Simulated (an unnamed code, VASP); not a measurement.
**Two plane-wave programs on Hf4ScN**

The input INCAR:

```
PREC = Accurate
ENCUT = 600
EDIFF = 1E-7
ISMEAR = 0
SIGMA = 0.1
LREAL = False
LASPH = True
NELM = 120
ALGO = Normal
ISIF = 3
LWAVE = False
LCHARG = False
GGA = PE
IBRION = 2
NSW = 90
EDIFFG = -0.04
GGA_COMPAT = False
NELMIN = 4
```

File KPOINTS:

```
Automatic mesh
0
Gamma
  4 4 4
```

POSCAR

```
Hf4ScN
1.0
    4.3950909800      0.0000000000      0.0000000000
    0.0000000000      4.3950909800      0.0000000000
    0.0000000000      0.0000000000      5.3094755900
Hf Sc N
4 1 1
Direct
    0.0000000000      0.5000000000      0.2840349700
    0.5000000000      0.0000000000      0.7159650300
    0.0000000000      0.5000000000      0.7159650300
    0.5000000000      0.0000000000      0.2840349700
    0.5000000000      0.5000000000      0.5000000000
    0.0000000000      0.0000000000      0.5000000000
```

Input for the unnamed code:

```yaml
crystal:
  lattice:
    - [4.39509098, 0.0, 0.0]
    - [0.0, 4.39509098, 0.0]
    - [0.0, 0.0, 5.30947559]
  atoms:
    - { symbol: Hf, position: [0.0, 0.5, 0.28403497] }
    - { symbol: Hf, position: [0.5, 0.0, 0.71596503] }
    - { symbol: Hf, position: [0.0, 0.5, 0.71596503] }
    - { symbol: Hf, position: [0.5, 0.0, 0.28403497] }
    - { symbol: Sc, position: [0.5, 0.5, 0.5] }
    - { symbol: "N", position: [0.0, 0.0, 0.5] }
basis:
  ecutwfc: 420
kpoints:
  mp_grid: { grid: [4, 4, 4] }
hamiltonian:
  xc: pbe
scf:
  occupations: { method: gaussian, width: 0.1 }
  lower_state_search: "off"
output:
  forces: true
  stress: true
  eigenvalues: true
relax:
  adjacent_minimum: "off"
  f_tol: 0.04
  max_steps: 70
  cell: { stress_tol: 0.4 }
```

Alike in both runs: task relaxation of cell and atoms; functional PBE; k mesh 4 × 4 × 4; occupations gaussian, width 0.1 eV; no spin polarisation.

|  | VASP | unnamed code |
| --- | --- | --- |
| version | VASP 6.6.1 | unnamed code |
| potentials or method | VASP PAW PBE potentials, release 64 (Hf_pv, Sc_sv, N) | scalar-relativistic, plane waves, PAW |
| plane-wave cutoff (eV) | 600 | 420 |
| valence electrons in the cell | 56 | 120 |

|  | VASP | unnamed code | unnamed code less VASP |
| --- | --- | --- | --- |
| gap on the k mesh at the Fermi level, each at its own relaxed structure (eV) | none | none | - |
| relaxed volume (Å³/atom) | 19.82 | 20.07 | +0.254 |
| relaxed length of the cell vector where the two differ most in proportion (Å) | 7.451 | 7.567 | +0.1163 |

A gap of «none» marks a metal or a gap that the smearing closes. VASP's potentials hold 56 valence electrons a cell and the unnamed code's 120, so a difference there can come from the potentials and not from the codes.

Neither program's run includes spin-orbit coupling. Noted on VASP's run: the volume moved by over 15 %.

How long it took:

- unnamed code: 7.2 min of wall time on 1 thread of an Intel Xeon at 2.5 GHz (Skylake/Cascade Lake), started by `dft run input.yaml --threads 1 --pin off --max-ram 2560MiB --backend cpu --events-out ev --progress --plain --runs-dir out`.

Each time is that of a single run on a host shared with other jobs, which can slow it. The unnamed code's time covers its whole relaxation, of 18 steps. The unnamed code was a development build. These times show the scale of the cost.
